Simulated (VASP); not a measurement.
# CaO (Fm-3m) in VASP: notebook

CaO is run at these levels: PBE; tasks: single point, relaxation of cell and atoms.

Everything below comes from runs of VASP 6.6.1. Logs are shortened: lines on timing, memory, paths and dates and some standing lists are left out, and cuts for length are marked.

## (1) The cell of the first run

The structure is cubic, space group Fm-3m (No. 225). The conventional cell has a = 4.782 Å, b = 4.782 Å, c = 4.782 Å, α = 90.00°, β = 90.00°, γ = 90.00°. Within 3.2 Å of Ca (site symmetry m-3m) lie 6 O at 2.39 Å. O (site symmetry m-3m) has 6 Ca at 2.39 Å within 3.2 Å.

## (2) Single point, PBE (13.67 Å³/atom)

File INCAR:

```
PREC = Accurate
ENCUT = 600
EDIFF = 1E-6
ISMEAR = 0
SIGMA = 0.02
LREAL = False
LASPH = True
NELM = 120
ALGO = Normal
ISIF = 2
LWAVE = False
LCHARG = True
GGA = PE
LELF = True
LVHAR = True
NBANDS = 15
GGA_COMPAT = False
```

File KPOINTS:

```
regular mesh
0
Gamma
  8 8 8
```

File POSCAR:

```
CaO
1.0
    0.0000000000      2.3910002179      2.3910002179
    2.3910002179      0.0000000000      2.3910002179
    2.3910002179      2.3910002179      0.0000000000
Ca O
1 1
Direct
    0.0000000000      0.0000000000      0.0000000000
    0.5000000000      0.5000000000      0.5000000000
```

Potentials or basis: VASP PAW PBE potentials, release 64 (Ca_sv, O).

The run is started by

```bash
$ cat potpaw_PBE.64/Ca_sv/POTCAR potpaw_PBE.64/O/POTCAR > POTCAR
$ mpirun -np 1 vasp_std > vasp.out
```

OUTCAR:

```text
PREC = Accurate
   ENCUT = 600
   EDIFF = 1E-6
   ISMEAR = 0
   LREAL = False
   LASPH = True
   NELM = 120
   ISIF = 2
   GGA = PE

 ion  position               nearest neighbor table
   1  0.000  0.000  0.000-   2 2.39   2 2.39   2 2.39   2 2.39   2 2.39   2 2.39
   2  0.500  0.500  0.500-   1 2.39   1 2.39   1 2.39   1 2.39   1 2.39   1 2.39

  LATTYP: Found a face centered cubic cell.
 ALAT       =     4.7820004358

  Lattice vectors:

 A1 = (   0.0000000000,   2.3910002179,   2.3910002179)
 A2 = (   2.3910002179,   0.0000000000,   2.3910002179)
 A3 = (   2.3910002179,   2.3910002179,   0.0000000000)

Analysis of symmetry for initial positions (statically):
=====================================================================
 Subroutine PRICEL returns:
 Original cell was already a primitive cell.

 Routine SETGRP: Setting up the symmetry group for a
 face centered cubic supercell.

 Subroutine GETGRP returns: Found 48 space group operations
 (whereof 48 operations were pure point group operations)
 out of a pool of 48 trial point group operations.

The static configuration has the point symmetry O_h .

Analysis of symmetry for dynamics (positions and initial velocities):
=====================================================================
 Subroutine PRICEL returns:
 Original cell was already a primitive cell.

 Routine SETGRP: Setting up the symmetry group for a
 face centered cubic supercell.

 Subroutine GETGRP returns: Found 48 space group operations
 (whereof 48 operations were pure point group operations)
 out of a pool of 48 trial point group operations.

The dynamic configuration has the point symmetry O_h .

 Subroutine INISYM returns: Found 48 space group operations
 (whereof 48 operations are pure point group operations),
 and found     1 'primitive' translations

----------------------------------------------------------------------------------------

                                     Primitive cell

  volume of cell :      27.3381

  direct lattice vectors                    reciprocal lattice vectors
     0.000000000  2.391000218  2.391000218    -0.209117505  0.209117505  0.209117505
     2.391000218  0.000000000  2.391000218     0.209117505 -0.209117505  0.209117505
     2.391000218  2.391000218  0.000000000     0.209117505  0.209117505 -0.209117505

  length of vectors
     3.381384936  3.381384936  3.381384936     0.362202143  0.362202143  0.362202143

  position of ions in fractional coordinates (direct lattice)
     0.000000000  0.000000000  0.000000000
     0.500000000  0.500000000  0.500000000

  ion indices of the primitive-cell ions
   primitive index   ion index
                 1           1
                 2           2

----------------------------------------------------------------------------------------

 KPOINTS: regular mesh

Automatic generation of k-mesh.
 Grid dimensions read from file:
 generate k-points for:    8    8    8

 Generating k-lattice:

  Cartesian coordinates                     Fractional coordinates (reciprocal lattice)
    -0.026139688  0.026139688  0.026139688     0.125000000  0.000000000  0.000000000
     0.026139688 -0.026139688  0.026139688     0.000000000  0.125000000  0.000000000
     0.026139688  0.026139688 -0.026139688     0.000000000  0.000000000  0.125000000

  Length of vectors
     0.045275268  0.045275268  0.045275268

  Shift w.r.t. Gamma in fractional coordinates (k-lattice)
     0.000000000  0.000000000  0.000000000

 Subroutine IBZKPT returns following result:
 ===========================================

 Found     29 irreducible k-points:

 Following reciprocal coordinates:
            Coordinates               Weight
  0.000000  0.000000  0.000000      1.000000
  0.125000  0.000000  0.000000      8.000000
  0.250000  0.000000  0.000000      8.000000
  0.375000  0.000000  0.000000      8.000000
  0.500000  0.000000  0.000000      4.000000
  0.125000  0.125000  0.000000      6.000000
[... 16 lines left out ...]
  0.500000  0.250000  0.125000     48.000000
 -0.375000  0.250000  0.125000     24.000000
 [... further k-points ...]
   k-points           NKPTS =     29   k-points in BZ     NKDIM =     29   number of bands    NBANDS=     15
   number of dos      NEDOS =    301   number of ions     NIONS =      2
   total plane-waves  NPLWV =  21952
   dimension x,y,z NGX =    28 NGY =   28 NGZ =   28
   dimension x,y,z NGXF=    56 NGYF=   56 NGZF=   56
   ions per type =               1   1
   NGX,Y,Z   is equivalent  to a cutoff of  13.77, 13.77, 13.77 a.u.
   NGXF,Y,Z  is equivalent  to a cutoff of  27.53, 27.53, 27.53 a.u.
 SYSTEM =  unknown system
   PREC   = accura    normal or accurate (medium, high low for compatibility)
   ISTART =      0    job   : 0-new  1-cont  2-samecut
   ICHARG =      2    charge: 1-file 2-atom 10-const
   ISPIN  =      1    spin polarized calculation?
   LNONCOLLINEAR =      F non collinear calculations
   LSORBIT =      F    spin-orbit coupling
   LASPH  =      T    aspherical Exc in radial PAW
   ENCUT  =  600.0 eV  44.10 Ry    6.64 a.u.   6.75  6.75  6.75*2*pi/ulx,y,z
   NELM   =    120;   NELMIN=  2; NELMDL= -5     # of ELM steps
   EDIFF  = 0.1E-05   stopping-criterion for ELM
   LREAL  =      F    real-space projection
   EDIFFG = 0.1E-04   stopping-criterion for IOM
   NSW    =      0    number of steps for IOM
   IBRION =     -1    ionic relax: 0-MD 1-quasi-New 2-CG
   NFREE  =      0    steps in history (QN), initial steepest desc. (CG)
   ISIF   =      2    stress and relaxation
   ISYM   =      2    0-nonsym 1-usesym 2-fastsym
   POTIM  = 0.5000    time-step for ionic-motion
   TEBEG  =    0.0;   TEEND  =   0.0 temperature during run
   PSTRESS=    0.0 pullay stress
   NELECT =      16.0000    total number of electrons
   NUPDOWN=      -1.0000    fix difference up-down
   EMIN   =  10.00;   EMAX   =-10.00  energy-range for DOS
   EFERMI =   0.00;   METHOD = LEGACY
   ISMEAR =     0;   SIGMA  =   0.02  broadening in eV -4-tet -1-fermi 0-gaus
   EFERMI_NEDOS =   21; number of points for ismear=-14 and -15
   IALGO  =     38    algorithm
   IMIX   =      4    mixing-type and parameters
     AMIX     =   0.40;   BMIX     =  1.00
     AMIX_MAG =   1.60;   BMIX_MAG =  1.00
  volume/ion in A,a.u.               =      13.67        92.24
  Fermi-wavevector in a.u.,A,eV,Ry     =   1.369384  2.587760 25.513811  1.875212
  Thomas-Fermi vector in A             =   2.495264
   LORBIT       =      0    0 simple, 1 ext, 2 COOP (PROOUT), +10 PAW based schemes
   GGA     = PE    functional components
   LHFCALC =     F    Hartree Fock is set to
   AEXX    =    0.0000 exact exchange contribution
   IVDW    =     0    specifies the selected vdW correction
   LEPSILON=     F    determine dielectric tensor
   LRPA    =     F    only Hartree local field effects (RPA)
 non-spin polarized calculation
 Gauss-broadening in eV      SIGMA  =   0.02
  energy-cutoff  :      600.00
  volume of cell :       27.34
 maximum number of plane-waves:       941
   NGX = 13   NGY = 13   NGZ = 13

 number of electron      15.9999997 magnetization

 Free energy of the ion-electron system (eV)
  ---------------------------------------------------
  ext. energy  EPLUGINS =         0.00000000
  ---------------------------------------------------
  free energy    TOTEN  =       -12.79486658 eV

  energy without entropy =      -12.79486658  energy(sigma->0) =      -12.79486658

 E-fermi :   2.5785     XC(G=0): -10.5499

 val. band max:        2.4360681786   @ k =   0.0000   0.0000   0.0000
 cond. band min:       6.0676291289   @ k =   0.5000   0.5000   0.0000
 fundamental gap:      3.6315609503
 Fermi energy:         2.5785070885

 k-point     1 :       0.0000    0.0000    0.0000
  band No.  band energies     occupation
      1     -35.1382      2.00000
      2     -15.8909      2.00000
      3     -15.8909      2.00000
      4     -15.8909      2.00000
      5     -13.1261      2.00000
      6       2.4361      2.00000
      7       2.4361      2.00000
      8       2.4361      2.00000
      9       7.2751      0.00000
     10       8.6995      0.00000
     11       8.6995      0.00000
     12       8.6995      0.00000
     13      10.2301      0.00000
     14      10.2301      0.00000
     15      17.6062      0.00000

 k-point     2 :       0.1250    0.0000    0.0000
  band No.  band energies     occupation
      1     -35.1222      2.00000
      2     -16.1195      2.00000
      3     -15.8992      2.00000
      4     -15.8992      2.00000
      5     -12.8876      2.00000
      6       1.8973      2.00000
      7       2.2197      2.00000
      8       2.2197      2.00000
      9       7.9609      0.00000
     10       8.6621      0.00000
     11       8.9689      0.00000
     12       8.9689      0.00000
     13      10.6072      0.00000
     14      10.6072      0.00000
     15      18.2003      0.00000

 k-point     3 :       0.2500    0.0000    0.0000
  band No.  band energies     occupation
      1     -35.0834      2.00000
      2     -16.5692      2.00000
      3     -15.9190      2.00000
      4     -15.9190      2.00000
      5     -12.4122      2.00000
      6       0.8840      2.00000
      7       1.7570      2.00000
      8       1.7570      2.00000
      9       8.7392      0.00000
     10       9.4262      0.00000
     11       9.6757      0.00000
     12       9.6757      0.00000
     13      11.5131      0.00000
     14      11.5131      0.00000
     15      18.5392      0.00000
[... 343 lines left out ...]
 k-point    23 :       0.5000    0.2500    0.1250
  band No.  band energies     occupation
      1     -35.0239      2.00000
      2     -16.7699      2.00000
      3     -16.1265      2.00000
      4     -15.9960      2.00000
      5     -12.2189      2.00000
      6       0.4133      2.00000
      7       1.3439      2.00000
      8       1.5844      2.00000
      9       8.3537      0.00000
     10      10.0198      0.00000
     11      10.9860      0.00000
     12      11.1053      0.00000
     13      12.4733      0.00000
     14      13.6867      0.00000
     15      17.4118      0.00000

 k-point    24 :      -0.3750    0.2500    0.1250
  band No.  band energies     occupation
      1     -35.0110      2.00000
      2     -16.8348      2.00000
      3     -16.1423      2.00000
      4     -16.0227      2.00000
      5     -12.1619      2.00000
      6       0.3615      2.00000
      7       1.2934      2.00000
      8       1.3584      2.00000
      9       9.2455      0.00000
     10       9.3267      0.00000
     11      11.2824      0.00000
     12      11.4917      0.00000
     13      12.7667      0.00000
     14      14.5049      0.00000
     15      16.4716      0.00000

 [... further k-points ...]

------------------------ aborting loop because EDIFF is reached ----------------------------------------

  FORCE on cell =-STRESS in cart. coord.  units (eV):
  Direction    XX          YY          ZZ          XY          YZ          ZX
  --------------------------------------------------------------------------------------
  -------------------------------------------------------------------------------------
  Total        0.6718651      0.6718651      0.6718651      0.0000000     -0.0000000     -0.0000000
  in kB       39.3752974     39.3752974     39.3752974      0.0000000     -0.0000000     -0.0000000
  external PRESSURE =      39.3752974 kB  Pullay stress =       0.0000000 kB

 VOLUME and BASIS-vectors are now :
 -----------------------------------------------------------------------------
  energy-cutoff  :      600.00
  volume of cell :       27.34
      direct lattice vectors                 reciprocal lattice vectors
     0.000000000  2.391000218  2.391000218    -0.209117505  0.209117505  0.209117505
     2.391000218  0.000000000  2.391000218     0.209117505 -0.209117505  0.209117505
     2.391000218  2.391000218  0.000000000     0.209117505  0.209117505 -0.209117505

 POSITION                                       TOTAL-FORCE (eV/Angst)
 -----------------------------------------------------------------------------------
      0.00000      0.00000      0.00000         0.000000      0.000000      0.000000
      2.39100      2.39100      2.39100        -0.000000     -0.000000     -0.000000
 -----------------------------------------------------------------------------------
    total drift:                                0.000000      0.000000      0.000000

  FREE ENERGIE OF THE ION-ELECTRON SYSTEM (eV)
  ---------------------------------------------------
  free  energy   TOTEN  =       -12.7948665757 eV

  energy  without entropy=      -12.7948665757  energy(sigma->0) =      -12.79486658
```

Wall time 18 s (1 thread of Intel Xeon (Emerald Rapids), shared host); peak memory 0.16 GiB.

Results:

```
Free energy            : -12.7949 eV
Pressure               : 3.9 GPa
Band gap on the k mesh : 3.63 eV (least direct gap 4.00 eV)
```

Caveat: the cell stands under pressure.

[end of part 1 of 2]
